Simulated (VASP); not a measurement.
# Nb4H in VASP: notebook, part 2 of 2

VASP 6.6.1. The steps go on from the part before.

**3. Relaxation of the atoms, PBE**

The input, INCAR:

```
ALGO     = Fast           # electronic algorithm
DIPOL    = 0.5 0.5 0.339
EDIFF    = 1E-6           # SCF threshold, eV
EDIFFG   = -0.025         # ionic threshold
ENCUT    = 520            # plane-wave cutoff, eV
GGA      = PE             # functional
IBRION   = 2              # ionic algorithm
IDIPOL   = 3            
ISIF     = 2              # what is computed and relaxed
ISMEAR   = 0              # smearing method
KPAR     = 4            
LASPH    = T              # aspherical terms in the spheres
LCHARG   = F              # write CHGCAR
LDIPOL   = T            
LREAL    = F              # projectors in reciprocal space
LWAVE    = F              # write WAVECAR
NELM     = 80             # most SCF steps
NSW      = 36             # ionic steps
PREC     = Accurate       # precision mode
SIGMA    = 0.1            # smearing width, eV
```

The input, KPOINTS:

```
k-points
0
Gamma
  9 6 1
```

The input, POSCAR:

```
Nb4H
1.0
    2.9829001615      0.0000000000      0.0000000000
    0.0000000000      4.2184578637      0.0000000000
    0.0000000000      0.0000000000     19.8127690725
Nb H
4 1
Selective dynamics
Direct
    0.5000000000      0.5000000000      0.2018900026  F F F
    0.0000000000      0.0000000000      0.2771672178  F F F
    0.5000000000      0.5000000000      0.3569599732  F F F
    0.0000000000      0.0000000000      0.4195662425  F F F
    0.1666666667      0.4000000000      0.4377363427  F F T
```

Potentials or basis: VASP PAW PBE potentials, release 64 (Nb_sv, H).

Started as:

```bash
cat potpaw_PBE.64/Nb_sv/POTCAR potpaw_PBE.64/H/POTCAR > POTCAR
mpirun -np 4 vasp_std > vasp.out
```

OUTCAR:

```text
EDIFF = 1E-6
   EDIFFG = -0.025
   ENCUT = 520
   GGA = PE
   IBRION = 2
   ISIF = 2
   ISMEAR = 0
   LASPH = T
   LREAL = F
   NELM = 80
   NSW = 36
   PREC = Accurate

 ion  position               nearest neighbor table
   1  0.500  0.500  0.202-   2 2.98   2 2.98   2 2.98   2 2.98
   2  0.000  0.000  0.277-   4 2.82   1 2.98   1 2.98   1 2.98   1 2.98   3 3.03   3 3.03   3 3.03
                             3 3.03
   3  0.500  0.500  0.357-   5 1.93   4 2.87   4 2.87   4 2.87   4 2.87   2 3.03   2 3.03   2 3.03
                             2 3.03
   4  0.000  0.000  0.420-   5 1.80   2 2.82   3 2.87   3 2.87   3 2.87   3 2.87
   5  0.167  0.400  0.438-   4 1.80   3 1.93

  LATTYP: Found a simple orthorhombic cell.
 ALAT       =     2.9829001615
 B/A-ratio  =     1.4142135624
 C/A-ratio  =     6.6421160615

  Lattice vectors:

 A1 = (   2.9829001615,   0.0000000000,   0.0000000000)
 A2 = (   0.0000000000,   4.2184578637,   0.0000000000)
 A3 = (   0.0000000000,   0.0000000000,  19.8127690725)

Analysis of symmetry for initial positions (statically):
=====================================================================
 Subroutine PRICEL returns:
 Original cell was already a primitive cell.

 Routine SETGRP: Setting up the symmetry group for a
 simple orthorhombic supercell.

 Subroutine GETGRP returns: Found  1 space group operations
 (whereof  1 operations were pure point group operations)
 out of a pool of  8 trial point group operations.

The static configuration has the point symmetry C_1 .

Analysis of symmetry for dynamics (positions and initial velocities):
=====================================================================
 Subroutine PRICEL returns:
 Original cell was already a primitive cell.

 Routine SETGRP: Setting up the symmetry group for a
 simple orthorhombic supercell.

 Subroutine GETGRP returns: Found  1 space group operations
 (whereof  1 operations were pure point group operations)
 out of a pool of  8 trial point group operations.

[... 158 lines left out ...]
 NGX is ok and might be reduce to    24

 dipolmoment           0.000000      0.000000     -0.001492 electrons x Angstroem

--------------------------------------- Ionic step        1  -------------------------------------------

 number of electron      53.0000006 magnetization

 Free energy of the ion-electron system (eV)
  ---------------------------------------------------
  ext. energy  EPLUGINS =         0.00000000
  ---------------------------------------------------
  free energy    TOTEN  =       -39.79525588 eV

  energy without entropy =      -39.76547054  energy(sigma->0) =      -39.78036321

------------------------ aborting loop because EDIFF is reached ----------------------------------------

  FORCE on cell =-STRESS in cart. coord.  units (eV):
  Direction    XX          YY          ZZ          XY          YZ          ZX
  --------------------------------------------------------------------------------------
  -------------------------------------------------------------------------------------
  Total       -4.2665517     -2.2136362     -2.3276371      0.1127482      0.1073847      0.4446665
  in kB      -27.4188975    -14.2258824    -14.9585070      0.7245738      0.6901052      2.8576392
  external PRESSURE =     -18.8677623 kB  Pullay stress =       0.0000000 kB
[... 65 lines left out ...]
--------------------------------------- Ionic step        3  -------------------------------------------

 number of electron      53.0000006 magnetization

 dipolmoment           0.000000      0.000000      0.008501 electrons x Angstroem

 Free energy of the ion-electron system (eV)
  ---------------------------------------------------
  ext. energy  EPLUGINS =         0.00000000
  ---------------------------------------------------
  free energy    TOTEN  =       -39.79592834 eV

  energy without entropy =      -39.76629642  energy(sigma->0) =      -39.78111238

 E-fermi :   0.9373     XC(G=0):  -4.8881

 val. band max:        0.9183439973   @ k =   0.0000   0.5000   0.0000
 cond. band min:       0.9536583584   @ k =   0.1111   0.3333   0.0000
 fundamental gap:      0.0353143612
 Fermi energy:         0.9373212109

 k-point     1 :       0.0000    0.0000    0.0000
  band No.  band energies     occupation
      1     -54.0400      2.00000
      2     -53.9419      2.00000
      3     -53.7590      2.00000
      4     -53.6940      2.00000
      5     -30.4493      2.00000
      6     -30.2557      2.00000
[... 805 lines left out ...]
     30       1.4577      0.00000
     31       2.2182      0.00000

 [... further k-points ...]

------------------------ aborting loop because EDIFF is reached ----------------------------------------

 vacuum level on the upper side and lower side of the slab       (xc-potential included)        -0.079        -0.196

  FORCE on cell =-STRESS in cart. coord.  units (eV):
  Direction    XX          YY          ZZ          XY          YZ          ZX
  --------------------------------------------------------------------------------------
  -------------------------------------------------------------------------------------
  Total       -4.3578766     -2.3311634     -2.1190805      0.1011163      0.1351917      0.4929689
  in kB      -28.0057943    -14.9811686    -13.6182225      0.6498214      0.8688065      3.1680537
  external PRESSURE =     -18.8683951 kB  Pullay stress =       0.0000000 kB
[... 20 lines left out ...]
  FREE ENERGIE OF THE ION-ELECTRON SYSTEM (eV)
  ---------------------------------------------------
  free  energy   TOTEN  =       -39.7959283438 eV

  energy  without entropy=      -39.7662964232  energy(sigma->0) =      -39.78111238

 reached required accuracy - stopping structural energy minimisation

 vacuum level on the upper side and lower side of the slab         4.519         4.394
```

CONTCAR:

```text
Nb4H
   1.00000000000000
     2.9829001614999999    0.0000000000000000    0.0000000000000000
     0.0000000000000000    4.2184578637000003    0.0000000000000000
     0.0000000000000000    0.0000000000000000   19.8127690725000001
  Nb              H
     4     1
Selective dynamics
Direct
     0.5000000000000000    0.5000000000000000    0.2018900026000026   F   F   F
     0.0000000000000000    0.0000000000000000    0.2771672177999989   F   F   F
     0.5000000000000000    0.5000000000000000    0.3569599731999986   F   F   F
     0.0000000000000000    0.0000000000000000    0.4195662424999966   F   F   F
     0.1666666667000030    0.3999999999999986    0.4384915925241909   F   F   T

  0.00000000E+00  0.00000000E+00  0.00000000E+00
  0.00000000E+00  0.00000000E+00  0.00000000E+00
  0.00000000E+00  0.00000000E+00  0.00000000E+00
  0.00000000E+00  0.00000000E+00  0.00000000E+00
  0.00000000E+00  0.00000000E+00  0.00000000E+00
```

Wall time 14 min (4 MPI ranks of Oxide Virtual Turin-like, shared host); peak memory 0.45 GiB.

What came out:

| Property | Result |
| --- | --- |
| Free energy | -39.7959 eV |
| Energy gained by relaxing | 0.1 meV/atom |
| Ionic steps | 3 |
| Band gap on the k mesh | zero (an odd number of electrons rules out a gap without spin polarisation) |

Step by step:
```
step  energy change (eV)  largest force on free atoms (eV/Å)  pressure (GPa)
   1              0.0000                              0.0782           -1.89
   2             -0.0002                              0.0585           -1.86
   3             -0.0007                              0.0242           -1.89
```

Final structure:
```
Nb H
1.0
     2.98290    0.00000    0.00000
     0.00000    4.21846    0.00000
     0.00000    0.00000   19.81277
Nb H
4 1
Cartesian
  1.4915 2.1092 4.0000
  0.0000 0.0000 5.4914
  1.4915 2.1092 7.0724
  0.0000 0.0000 8.3128
  0.4972 1.6874 8.6877
```

The gap in the log of VASP goes by the Fermi energy; the results here count the filled bands.